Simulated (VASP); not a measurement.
Input of a VASP 6.6.1 run:

POSCAR

```
BN
1.0
   -2.5439665234      0.0000000000      0.0000000000
   -1.2719832617     -2.2031396357      0.0000000000
   -1.0175866094      0.0000000000     12.6232348039
B N
6 6
Direct
    0.5750200545      0.6666666667      0.2291165303
    0.4416867212      0.6666666667      0.5624498636
    0.3083533879      0.6666666667      0.8957831970
    0.3083533879      0.3333333333      0.0624498636
    0.1750200545      0.3333333333      0.3957831970
    0.0416867212      0.3333333333      0.7291165303
    0.6249666121      0.6666666667      0.1042501364
    0.4916332788      0.6666666667      0.4375834697
    0.3582999455      0.6666666667      0.7709168030
   -0.0417000545      0.3333333333      0.9375834697
    0.2249666121      0.3333333333      0.2709168030
    0.0916332788      0.3333333333      0.6042501364
```

File INCAR.step1:

```
PREC = Accurate ; ENCUT = 520
ISMEAR = 0 ; SIGMA = 0.05
LREAL = F ; LASPH = T
NELM = 80 ; NBANDS = 36
GGA = PE ; ALGO = Normal
EDIFF = 1E-4 ; LWAVE = T
LCHARG = F
```

File INCAR.step2:

```
PREC = Accurate ; ENCUT = 520
EDIFF = 1E-7 ; ISMEAR = 0
SIGMA = 0.05 ; LREAL = F
LASPH = T ; NELM = 80
ALGO = Normal ; ISIF = 2
LWAVE = F ; LCHARG = F
METAGGA = R2SCAN ; LMIXTAU = T
NBANDS = 36 ; ISTART = 1
```

The input KPOINTS:

```
regular mesh
0
Gamma
  10 10 2
```

Potentials or basis: VASP PAW PBE potentials, release 64 (B, N).

Launch:

```sh
$ cat potpaw_PBE.64/B/POTCAR potpaw_PBE.64/N/POTCAR > POTCAR
$ cp INCAR.step1 INCAR
$ mpirun -np 1 vasp_std > vasp.out
$ cp INCAR.step2 INCAR
$ mpirun -np 1 vasp_std > vasp.out
```

Question: Predict the pressure.

Answer: 2.1 GPa.

Question: What does it give for the band gap on the k mesh?

Answer: 3.38 eV (least direct gap 4.56 eV).

Question: Estimate the largest force.

Answer: 3.505 eV/Å.

Forces in eV/Å, atoms in the order of the input:
```
B    0.139 -0.260  0.346
B   -0.001  0.000  0.179
B   -0.052 -0.652 -0.077
B    2.361  0.202  0.960
B    0.001 -0.019  0.184
B   -0.025  0.005  0.199
N    0.351 -0.970  0.768
N    0.001 -0.002 -0.180
N   -0.145  0.096 -0.406
N   -2.637  1.642 -1.624
N    0.009 -0.045 -0.162
N   -0.003  0.001 -0.188
```

Caveat: the cell differs from its parent crystal (the part above a cut slid along it); the stress differs along the axes, from -9 to 12 GPa; the PAW data sets were made with another functional, which shifts forces and pressure a little. A k mesh can miss the band edges.

Cost: the r2SCAN single point behind this (12 atoms in its input) needed 7 min on one MPI rank of Intel Xeon 6975P-C (Granite Rapids). The host was shared, so the time is rough.
